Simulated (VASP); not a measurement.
Set up this calculation in VASP 6.6.1, as the native input.

```yaml
Task: single point
Functional: r2SCAN
Potentials_or_basis: VASP PAW PBE potentials, release 64 (Sn_d, O)
Cutoff: 520 eV
k_mesh: 8 × 8 × 8
Occupations: gaussian, width 0.01 eV
Spin: no spin polarisation
Dipole_correction: no
Further_INCAR_settings: ALGO = Normal; EDIFF = 1e-07; NBANDS = 20
```

SnO2:

```xyz
3
Lattice="1.5756 0.9097 4.6774 -1.5756 0.9097 4.6774 0.0000 -1.8194 4.6774" Properties=species:S:1:pos:R:3 pbc="T T T"
Sn    0.0000    0.0000    7.0162
O     0.0000    0.0000    3.3280
O     0.0000    0.0000   10.7043
```

These files were run (other wordings do the same):

POSCAR

```
SnO2
1.0
    1.5756107294      0.9096792739      4.6774457638
   -1.5756107294      0.9096792739      4.6774457638
    0.0000000000     -1.8193585477      4.6774457638
Sn O
1 2
Direct
    0.5000000000      0.5000000000      0.5000000000
    0.2371700000      0.2371700000      0.2371700000
    0.7628300000      0.7628300000      0.7628300000
```

INCAR.step1

```
SYSTEM = SnO2
PREC     = Accurate       ! precision mode
ENCUT    = 520            ! plane-wave cutoff, eV
ISMEAR   = 0              ! smearing method
SIGMA    = 0.01           ! smearing width, eV
LREAL    = .FALSE.        ! projectors in reciprocal space
LASPH    = .TRUE.         ! aspherical terms in the spheres
NELM     = 100            ! most SCF steps
NBANDS   = 20             ! bands
GGA      = PE             ! functional
ALGO     = Normal         ! electronic algorithm
EDIFF    = 1E-4           ! SCF threshold, eV
LWAVE    = .TRUE.         ! write WAVECAR
LCHARG   = .FALSE.        ! write CHGCAR
```

INCAR.step2

```
SYSTEM = SnO2
PREC     = Accurate       ! precision mode
ENCUT    = 520            ! plane-wave cutoff, eV
EDIFF    = 1E-7           ! SCF threshold, eV
ISMEAR   = 0              ! smearing method
SIGMA    = 0.01           ! smearing width, eV
LREAL    = .FALSE.        ! projectors in reciprocal space
LASPH    = .TRUE.         ! aspherical terms in the spheres
NELM     = 100            ! most SCF steps
ALGO     = Normal         ! electronic algorithm
ISIF     = 2              ! what is computed and relaxed
LWAVE    = .FALSE.        ! write WAVECAR
LCHARG   = .TRUE.         ! write CHGCAR
METAGGA  = R2SCAN         ! meta-GGA
LMIXTAU  = .TRUE.       
LELF     = .TRUE.         ! ELF
LVHAR    = .TRUE.       
NBANDS   = 20             ! bands
ISTART   = 1
```

KPOINTS

```
regular mesh
0
G
  8 8 8
  0 0 0
```

Potentials or basis: VASP PAW PBE potentials, release 64 (Sn_d, O).

The run is started by

```sh
$ cat potpaw_PBE.64/Sn_d/POTCAR potpaw_PBE.64/O/POTCAR > POTCAR
$ cp INCAR.step1 INCAR
$ mpirun -np 1 vasp_std > vasp.out
$ cp INCAR.step2 INCAR
$ mpirun -np 1 vasp_std > vasp.out
```

It gave:

```json
{
  "Pressure": "6.9 GPa",
  "Largest force": "0.392 eV/Å",
  "Band gap on the k mesh": "3.03 eV (least direct gap 3.21 eV)"
}
```

Caveat: the stress differs along the axes, from 2 to 9 GPa; the PAW data sets were made with another functional, which shifts forces and pressure a little; spin-orbit coupling is left out, which moves the levels of the heavy elements.

Run time: 8.1 min on 1 thread of Intel(R) Xeon(R) Platinum 8559C (Emerald Rapids), with other jobs on the host, peak memory 0.28 GiB.
